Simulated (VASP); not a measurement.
Crystal: NaCu.

```
CELL_PARAMETERS angstrom
3.25201 0.00000 0.00000
0.00000 3.25201 0.00000
0.00000 0.00000 3.25201
ATOMIC_POSITIONS crystal
Na 0.00000 0.00000 0.00000
Cu 0.50000 0.50000 0.50000
```

```yaml
Program: VASP 6.6.1
Task: relaxation of cell and atoms
Functional: r2SCAN
Potentials_or_basis: VASP PAW PBE potentials, release 64 (Na_pv, Cu)
Cutoff: 660 eV
k_mesh: 18 × 18 × 18
Occupations: gaussian, width 0.1 eV
Spin: no spin polarisation
```

At the start: pressure 3.5 GPa; volume 17.20 Å³/atom.

Q: Where does the relaxation end?

A: Over 4 steps the energy falls by 18.4 meV/atom and the volume is 19.20 Å³/atom (+11.6 %); space group Pm-3m (No. 221, to 0.1 Å) before and after.

Step by step:
```tsv
step	energy change (eV)	largest force (eV/Å)	pressure (GPa)	volume (Å³)
1	0.0000	0.0000	3.54	34.39
2	-0.0287	0.0000	1.47	36.32
3	-0.0366	0.0000	0.35	37.88
4	-0.0368	0.0000	-0.05	38.40
```

Final structure:
```
CELL_PARAMETERS angstrom
3.37358 0.00000 0.00000
0.00000 3.37358 0.00000
0.00000 0.00000 3.37358
ATOMIC_POSITIONS crystal
Na 0.00000 0.00000 0.00000
Cu 0.50000 0.50000 0.50000
```

Caveat: the PAW data sets were made with another functional, which shifts forces and pressure a little.

The r2SCAN cell relaxation behind this (2 atoms in its input) took 44 min of wall time on one MPI rank of AMD EPYC 9755. Launch command: `mpirun -np 1 vasp_std > vasp.out`. The host was shared with other jobs.
